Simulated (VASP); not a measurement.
# Ir in VASP: settings compared

The runs below take Ir through elastic constants, electric field gradients, with LDA, PBE, PBEsol.

All numbers are computed with VASP 6.6.1; they aren't measurements. Logs are shortened: lines on timing, memory, paths and dates and some standing lists are left out, and cuts for length are marked.

## (1) The cell of the first run

Symmetry: Fm-3m, No. 225, cubic system. Conventional cell: a = 3.831 Å, b = 3.831 Å, c = 3.831 Å, α = 90.00°, β = 90.00°, γ = 90.00°. Ir (site symmetry m-3m) has 12 Ir at 2.71 Å within 3.6 Å.

## (2) Elastic constants, LDA

File INCAR:

```
PREC = Accurate ; ENCUT = 600
EDIFF = 1E-8 ; ISMEAR = -1
SIGMA = 0.05 ; LREAL = False
LASPH = True ; NELM = 100
ALGO = Normal ; ISIF = 3
LWAVE = False ; LCHARG = True
GGA = CA ; NBANDS = 10
IBRION = 6 ; NFREE = 2
POTIM = 0.015 ; NSW = 1
```

File KPOINTS:

```
Automatic mesh
0
Gamma
  9 9 9
```

File POSCAR:

```
Ir
1.0
    0.0000000000      1.9156000000      1.9156000000
    1.9156000000      0.0000000000      1.9156000000
    1.9156000000      1.9156000000      0.0000000000
Ir
1
Direct
    0.0000000000      0.0000000000      0.0000000000
```

Potentials or basis: VASP PAW LDA potentials, release 64 (Ir).

Command:

```console
> cat potpaw_LDA.64/Ir/POTCAR > POTCAR
> mpirun -np 1 vasp_std > vasp.out
```

OUTCAR:

```text
PREC = Accurate
   ENCUT = 600
   EDIFF = 1E-8
   ISMEAR = -1
   LREAL = False
   LASPH = True
   NELM = 100
   ISIF = 3
   GGA = CA
   IBRION = 6
   NFREE = 2
   POTIM = 0.015
   NSW = 1

 ion  position               nearest neighbor table
   1  0.000  0.000  0.000-

  LATTYP: Found a face centered cubic cell.
 ALAT       =     3.8312000000

  Lattice vectors:

 A1 = (   0.0000000000,   1.9156000000,   1.9156000000)
 A2 = (   1.9156000000,   0.0000000000,   1.9156000000)
 A3 = (   1.9156000000,   1.9156000000,   0.0000000000)

Analysis of symmetry for initial positions (statically):
[... 5 lines left out ...]
 face centered cubic supercell.

 Subroutine GETGRP returns: Found 48 space group operations
 (whereof 48 operations were pure point group operations)
 out of a pool of 48 trial point group operations.

The static configuration has the point symmetry O_h .

Analysis of symmetry for dynamics (positions and initial velocities):
[... 5 lines left out ...]
 face centered cubic supercell.

 Subroutine GETGRP returns: Found 48 space group operations
 (whereof 48 operations were pure point group operations)
 out of a pool of 48 trial point group operations.

The dynamic configuration has the point symmetry O_h .

 Subroutine INISYM returns: Found 48 space group operations
 (whereof 48 operations are pure point group operations),
 and found     1 'primitive' translations

----------------------------------------------------------------------------------------

                                     Primitive cell

  volume of cell :      14.0587

  direct lattice vectors                    reciprocal lattice vectors
     0.000000000  1.915600000  1.915600000    -0.261014826  0.261014826  0.261014826
     1.915600000  0.000000000  1.915600000     0.261014826 -0.261014826  0.261014826
     1.915600000  1.915600000  0.000000000     0.261014826  0.261014826 -0.261014826

  length of vectors
     2.709067500  2.709067500  2.709067500     0.452090940  0.452090940  0.452090940

  position of ions in fractional coordinates (direct lattice)
     0.000000000  0.000000000  0.000000000

  ion indices of the primitive-cell ions
   primitive index   ion index
                 1           1

----------------------------------------------------------------------------------------

 KPOINTS: Automatic mesh

Automatic generation of k-mesh.
 Grid dimensions read from file:
 generate k-points for:    9    9    9

 Generating k-lattice:

  Cartesian coordinates                     Fractional coordinates (reciprocal lattice)
    -0.029001647  0.029001647  0.029001647     0.111111111  0.000000000  0.000000000
     0.029001647 -0.029001647  0.029001647     0.000000000  0.111111111  0.000000000
     0.029001647  0.029001647 -0.029001647     0.000000000  0.000000000  0.111111111

  Length of vectors
     0.050232327  0.050232327  0.050232327

  Shift w.r.t. Gamma in fractional coordinates (k-lattice)
     0.000000000  0.000000000  0.000000000

 Subroutine IBZKPT returns following result:
 ===========================================

 Found     35 irreducible k-points:

 Following reciprocal coordinates:
            Coordinates               Weight
  0.000000  0.000000  0.000000      1.000000
  0.111111  0.000000  0.000000      8.000000
[... 73 lines left out ...]
 non-spin polarized calculation
  energy-cutoff  :      600.00
  volume of cell :       14.06
 maximum number of plane-waves:       489
 NGX is ok and might be reduce to    24
   NGX = 11   NGY = 11   NGZ = 11

--------------------------------------- Ionic step        1  -------------------------------------------

 number of electron       9.0000000 magnetization

 Free energy of the ion-electron system (eV)
  ---------------------------------------------------
  ext. energy  EPLUGINS =         0.00000000
  ---------------------------------------------------
  free energy    TOTEN  =       -10.34958580 eV

  energy without entropy =      -10.34567196  energy(sigma->0) =      -10.34762888

------------------------ aborting loop because EDIFF is reached ----------------------------------------

  FORCE on cell =-STRESS in cart. coord.  units (eV):
  Direction    XX          YY          ZZ          XY          YZ          ZX
  --------------------------------------------------------------------------------------
  -------------------------------------------------------------------------------------
  Total       -0.3684200     -0.3684200     -0.3684200     -0.0000000     -0.0000000      0.0000000
  in kB      -41.9864602    -41.9864602    -41.9864602     -0.0000000     -0.0000000      0.0000000
  external PRESSURE =     -41.9864602 kB  Pullay stress =       0.0000000 kB
[... 86 lines left out ...]
  FREE ENERGIE OF THE ION-ELECTRON SYSTEM (eV)
  ---------------------------------------------------
  free  energy   TOTEN  =       -10.3482366990 eV

  energy  without entropy=      -10.3444487980  energy(sigma->0) =      -10.34634275

[... ionic steps 4 to 12 ...]

--------------------------------------- Ionic step       13  -------------------------------------------

 number of electron       9.0000000 magnetization

------------------------ aborting loop because EDIFF is reached ----------------------------------------
[... 65 lines left out ...]
--------------------------------------- Ionic step       15  -------------------------------------------

 number of electron       9.0000000 magnetization

 Free energy of the ion-electron system (eV)
  ---------------------------------------------------
  ext. energy  EPLUGINS =         0.00000000
  ---------------------------------------------------
  free energy    TOTEN  =       -10.34958575 eV

  energy without entropy =      -10.34567190  energy(sigma->0) =      -10.34762882

 E-fermi :  10.3282     XC(G=0): -14.1769

 val. band max:       10.1819667507   @ k =   0.3333   0.0000   0.0000
 cond. band min:      10.3790686618   @ k =  -0.4444   0.4444   0.1111
 fundamental gap:      0.1971019111
 Fermi energy:        10.3281974215

 k-point     1 :       0.0000    0.0000    0.0000
  band No.  band energies     occupation
      1      -0.7520      2.00000
      2       6.4667      2.00000
      3       6.4667      2.00000
      4       6.4667      2.00000
      5       9.2057      2.00000
      6       9.2057      2.00000
      7      24.7644      0.00000
      8      30.3238      0.00000
      9      30.3238      0.00000
     10      30.3238      0.00000
[... 287 lines left out ...]
 k-point    24 :       0.4444    0.4444    0.0000
  band No.  band energies     occupation
      1       2.5022      2.00000
      2       3.0695      2.00000
      3      11.2278      0.00000
      4      11.3926      0.00000
      5      11.6006      0.00000
      6      11.6006      0.00000
      7      22.0330      0.00000
      8      22.6358      0.00000
      9      22.6358      0.00000
     10      31.5513      0.00000

 [... further k-points ...]
[... 5 lines left out ...]
  --------------------------------------------------------------------------------------
  -------------------------------------------------------------------------------------
  Total       -0.3683504     -0.3683504     -0.3683504      0.0000000      0.0000000      0.0000000
  in kB      -41.9785317    -41.9785317    -41.9785317      0.0000000      0.0000000      0.0000000
  external PRESSURE =     -41.9785317 kB  Pullay stress =       0.0000000 kB
[... 16 lines left out ...]
  FREE ENERGIE OF THE ION-ELECTRON SYSTEM (eV)
  ---------------------------------------------------
  free  energy   TOTEN  =       -10.3495857488 eV

  energy  without entropy=      -10.3456718959  energy(sigma->0) =      -10.34762882

 INTERNAL STRAIN TENSORS FROM STRAINED CELLS
 ============================================

 INTERNAL STRAIN TENSOR FOR ION    1 for displacements in x,y,z  (eV/Angst):
          X           Y           Z          XY          YZ          ZX
  --------------------------------------------------------------------------------
  x    -0.00000    -0.00000     0.00000    -0.00000    -0.00000     0.00000
  y     0.00000     0.00000    -0.00000    -0.00000    -0.00000     0.00000
  z     0.00000     0.00000     0.00000     0.00000     0.00000     0.00000

 INTERNAL STRAIN TENSORS FROM DISPLACED ATOMS
 ============================================

 INTERNAL STRAIN TENSOR FOR ION    1 for displacements in x,y,z  (eV/Angst):
          X           Y           Z          XY          YZ          ZX
  --------------------------------------------------------------------------------
  x     0.00000     0.00000     0.00000     0.00000     0.00000     0.00000
  y     0.00000     0.00000     0.00000     0.00000     0.00000     0.00000
  z     0.00000     0.00000     0.00000     0.00000     0.00000     0.00000

 Eigenvectors and eigenvalues of the dynamical matrix
 ----------------------------------------------------

   1 f  =    0.000000 THz     0.000000 2PiTHz    0.000000 cm-1     0.000000 meV
             X         Y         Z           dx          dy          dz
      0.000000  0.000000  0.000000     0.475306   -0.879821    0.000000

   2 f  =    0.000000 THz     0.000000 2PiTHz    0.000000 cm-1     0.000000 meV
             X         Y         Z           dx          dy          dz
      0.000000  0.000000  0.000000    -0.879821   -0.475306    0.000000

   3 f  =    0.000000 THz     0.000000 2PiTHz    0.000000 cm-1     0.000000 meV
             X         Y         Z           dx          dy          dz
      0.000000  0.000000  0.000000     0.000000    0.000000    1.000000

--------------------------------------------------------------------------------------------------------

 ELASTIC MODULI CONTR FROM IONIC RELAXATION (kBar)
 Direction    XX          YY          ZZ          XY          YZ          ZX
 --------------------------------------------------------------------------------
 XX           0.0000      0.0000      0.0000      0.0000      0.0000      0.0000
 YY           0.0000      0.0000      0.0000      0.0000      0.0000      0.0000
 ZZ           0.0000      0.0000      0.0000      0.0000      0.0000      0.0000
 XY           0.0000      0.0000      0.0000      0.0000      0.0000      0.0000
 YZ           0.0000      0.0000      0.0000      0.0000      0.0000      0.0000
 ZX           0.0000      0.0000      0.0000      0.0000      0.0000      0.0000
 --------------------------------------------------------------------------------

 TOTAL ELASTIC MODULI (kBar)
 Direction    XX          YY          ZZ          XY          YZ          ZX
 --------------------------------------------------------------------------------
 XX        6785.6028   2438.4598   2438.4598      0.0000      0.0000     -0.0000
 YY        2438.4598   6785.6028   2438.4598     -0.0000      0.0000     -0.0000
 ZZ        2438.4598   2438.4598   6785.6028      0.0000      0.0000      0.0000
 XY           0.0000     -0.0000      0.0000   3095.7226      0.0000      0.0000
 YZ           0.0000      0.0000      0.0000      0.0000   3095.7226     -0.0000
 ZX          -0.0000     -0.0000      0.0000      0.0000     -0.0000   3095.7226
 --------------------------------------------------------------------------------
```

Wall time 1.9 min (1 thread of Intel Xeon Platinum 8488C (Sapphire Rapids), shared host); peak memory 0.2 GiB.

Results:

```
Elastic constants C11, C12, C44 : 674, 240, 310 GPa
Voigt bulk modulus              : 385 GPa
```

Elastic tensor in Voigt notation (GPa, in the Cartesian axes of the cell as first typed):
```
674 240 240   0   0   0
240 674 240   0   0   0
240 240 674   0   0   0
  0   0   0 310   0   0
  0   0   0   0 310   0
  0   0   0   0   0 310
```

Clamped-ion elastic tensor (GPa):
```
674 240 240   0   0   0
240 674 240   0   0   0
240 240 674   0   0   0
  0   0   0 310   0   0
  0   0   0   0 310   0
  0   0   0   0   0 310
```

On the elastic constants: the cell is under a tension of 4.2 GPa (a pressure of −4.2 GPa), the mean of the first three numbers on the first "in kB" line of OUTCAR. With IBRION = 6, VASP's tables follow a convention in which the nine constants of the upper-left block (C11, C12, …, C33) lack the cell's pressure, while stability, moduli and sound speeds follow from the slopes of stress against strain, which include it. So 4.2 GPa was taken from those nine, and the others, such as C44, are unchanged. That makes C11 674 GPa in place of 679, and the Voigt bulk modulus 385 GPa in place of 389. The table in the OUTCAR excerpt is as VASP printed it.

Caveat: the cell is under stress, which shifts elastic constants; spin-orbit coupling is left out, which moves the levels of the heavy elements.

## (3) Elastic constants, PBE

File INCAR:

```
  PREC = Accurate
  ENCUT = 600
  EDIFF = 1E-8
  ISMEAR = -1
  SIGMA = 0.05
  LREAL = F
  LASPH = T
  NELM = 80
  ALGO = Normal
  ISIF = 3
  LWAVE = F
  LCHARG = F
  GGA = PE
  NBANDS = 10
  IBRION = 6
  NFREE = 2
  POTIM = 0.015
  NSW = 1
```

KPOINTS is that of step 2.

POSCAR is that of step 2.

Potentials or basis: VASP PAW PBE potentials, release 64 (Ir).

Command:

```console
> cat potpaw_PBE.64/Ir/POTCAR > POTCAR
> mpirun -np 1 vasp_std > vasp.out
```

It took 3.1 min on 1 thread of Intel Xeon Platinum 8488C (Sapphire Rapids), shared host; peak memory 0.23 GiB.

Results (log left out):

```yaml
Elastic_constants_C11_C12_C44: 703, 264, 320 GPa
Voigt_bulk_modulus: 410 GPa
```

Elastic tensor in Voigt notation (GPa, in the Cartesian axes of the cell as first typed):
```
703 264 264   0   0   0
264 703 264   0   0   0
264 264 703   0   0   0
  0   0   0 320   0   0
  0   0   0   0 320   0
  0   0   0   0   0 320
```

Clamped-ion elastic tensor (GPa):
```
703 264 264   0   0   0
264 703 264   0   0   0
264 264 703   0   0   0
  0   0   0 320   0   0
  0   0   0   0 320   0
  0   0   0   0   0 320
```

On the elastic constants: here the cell is under a pressure of 11.8 GPa, so 11.8 GPa was added to the nine constants of the upper-left block (C11, C12, …, C33). That makes C11 703 GPa in place of 691, and the Voigt bulk modulus 410 GPa in place of 399.

Caveat: the cell is under stress, which shifts elastic constants; spin-orbit coupling is left out, which moves the levels of the heavy elements.

## (4) Electric field gradients, PBE (the cell strained at random)

File INCAR:

```
PREC = Accurate
ENCUT = 520
EDIFF = 1E-8
ISMEAR = 1
SIGMA = 0.1
LREAL = False
LASPH = True
NELM = 60
ALGO = Normal
ISIF = 2
LWAVE = False
LCHARG = False
GGA = PE
LEFG = True
NBANDS = 10
```

File KPOINTS:

```
regular mesh
0
Gamma
  9 9 9
```

File POSCAR:

```
Ir
1.0
   -0.0315220000      1.9668810000      1.9589000000
    1.8424640000      0.0265080000      1.9008700000
    1.8750710000      1.9414580000     -0.0061000000
Ir
1
Direct
    0.0025390000      0.0654790000     -0.0104560000
```

Potentials or basis: VASP PAW PBE potentials, release 64 (Ir).

Command:

```console
> cat potpaw_PBE.64/Ir/POTCAR > POTCAR
> mpirun -np 1 vasp_std > vasp.out
```

OUTCAR:

```text
PREC = Accurate
   ENCUT = 520
   EDIFF = 1E-8
   ISMEAR = 1
   LREAL = False
   LASPH = True
   NELM = 60
   ISIF = 2
   GGA = PE

 ion  position               nearest neighbor table
   1  0.003  0.065  0.990-

  Warning from LATTYP: Got some problem with cell dimensions!
  Tried to take original basis but could not verify dimensions!
  LATTYP: Found a triclinic cell.
 ALAT       =     2.6991086734
 B/A-ratio  =     1.0013335767
 C/A-ratio  =     1.0285362338
 COS(alpha) =     0.0039833551
 COS(beta)  =     0.5001363726
 COS(gamma) =     0.5196186928

  Lattice vectors:

 A1 = (   1.8750710000,   1.9414580000,  -0.0061000000)
 A2 = (   0.0326070000,   1.9149500000,  -1.9069700000)
 A3 = (  -0.0315220000,   1.9668810000,   1.9589000000)
[... 503 lines left out ...]
  Total        1.9045494      0.5929177      0.8513563     -0.0200583     -0.6698838      0.9989927
  in kB      217.0492623     67.5710278     97.0236108     -2.2859102    -76.3423512    113.8487839
  external PRESSURE =     127.2146337 kB  Pullay stress =       0.0000000 kB

 VOLUME and BASIS-vectors are now :
 -----------------------------------------------------------------------------
  energy-cutoff  :      520.00
  volume of cell :       14.06
      direct lattice vectors                 reciprocal lattice vectors
    -0.031522000  1.966881000  1.958900000    -0.262515493  0.254327261  0.250902817
     1.842464000  0.026508000  1.900870000     0.271371168 -0.261253876  0.266685102
     1.875071000  1.941458000 -0.006100000     0.262247872  0.260986259 -0.257829566

 POSITION                                       TOTAL-FORCE (eV/Angst)
 -----------------------------------------------------------------------------------
      1.97603      1.92789      0.12340         0.000000      0.000000      0.000000
 -----------------------------------------------------------------------------------
    total drift:                                0.000000     -0.000000      0.000001

  FREE ENERGIE OF THE ION-ELECTRON SYSTEM (eV)
  ---------------------------------------------------
  free  energy   TOTEN  =        -8.8152168175 eV

  energy  without entropy=       -8.8148502585  energy(sigma->0) =       -8.81509463

 Electric field gradients (V/A^2)
---------------------------------------------------------------------
 ion       V_xx      V_yy      V_zz      V_xy      V_xz      V_yz
---------------------------------------------------------------------
   1     -30.564    18.995    11.569     0.867   -50.572    35.921
---------------------------------------------------------------------

 Electric field gradients after diagonalization (V/A^2)
 (convention: |V_zz| > |V_xx| > |V_yy|)
----------------------------------------------------------------------
 ion       V_xx      V_yy      V_zz     asymmetry (V_yy - V_xx)/ V_zz
----------------------------------------------------------------------
   1      65.360     4.184   -69.545       0.880
----------------------------------------------------------------------

           NMR quadrupolar parameters

 Cq : quadrupolar parameter    Cq=e*Q*V_zz/h
 eta: asymmetry parameters     (V_yy - V_xx)/ V_zz
 Q  : nuclear electric quadrupole moment in mb (millibarn)
----------------------------------------------------------------------
 ion       Cq(MHz)       eta       Q (mb)
----------------------------------------------------------------------
   1      -0.168       0.880       1.000
----------------------------------------------------------------------
```

stdout:

```text
POSCAR found type information on POSCAR Ir
 POSCAR found :  1 types and       1 ions
 scaLAPACK will be used
 LDA part: xc-table for (Slater+PW92), standard interpolation
 POSCAR, INCAR and KPOINTS ok, starting setup
 FFT: planning ... GRIDC
 FFT: planning ... GRID_SOFT
 FFT: planning ... GRID
 WAVECAR not read
 entering main loop
ion   1
     0.0000671    -0.0338596    -0.0287237    -0.3545141     0.1619583     0.7297365
     0.0000924    -0.0338596    -0.0287237    -0.3545141     0.1619583     0.7297365
     0.0001272    -0.0338596    -0.0287237    -0.3545141     0.1619583     0.7297365
     0.0001752    -0.0338596    -0.0287237    -0.3545140     0.1619584     0.7297365

     0.0000671    -0.7954774   -33.0346286    -9.2348490    46.5491797    22.8609371
     0.0000924    -0.7956224   -33.0167818    -9.2355310    46.5257556    22.8604247
     0.0001272    -0.7958555   -32.9899545    -9.2367070    46.4905697    22.8600088
     0.0001752    -0.7962278   -32.9498130    -9.2387009    46.4379605    22.8599373
```

Wall time 54 s (1 thread of Intel Xeon 8259CL, shared host); peak memory 0.18 GiB.

What came out:

| Property | Result |
| --- | --- |
| Free energy | -8.8152 eV |
| Pressure | 12.7 GPa |

Stress tensor (GPa, compression positive):
```
21.70 -0.23 11.38
-0.23  6.76 -7.63
11.38 -7.63  9.70
```

Electric field gradients, principal values (V/Å²):
| atom | least | middle | greatest (by size) |
| --- | --- | --- | --- |
| 1 Ir | 4.184 | 65.360 | -69.545 |

Caveat: the cell differs from its parent crystal (the cell strained at random); without QUAD_EFG the Cq values of the log hold for a quadrupole moment of 1 mb, not for the nuclei; spin-orbit coupling is left out, which moves the levels of the heavy elements.

(Part 1 of 2 ends here.)
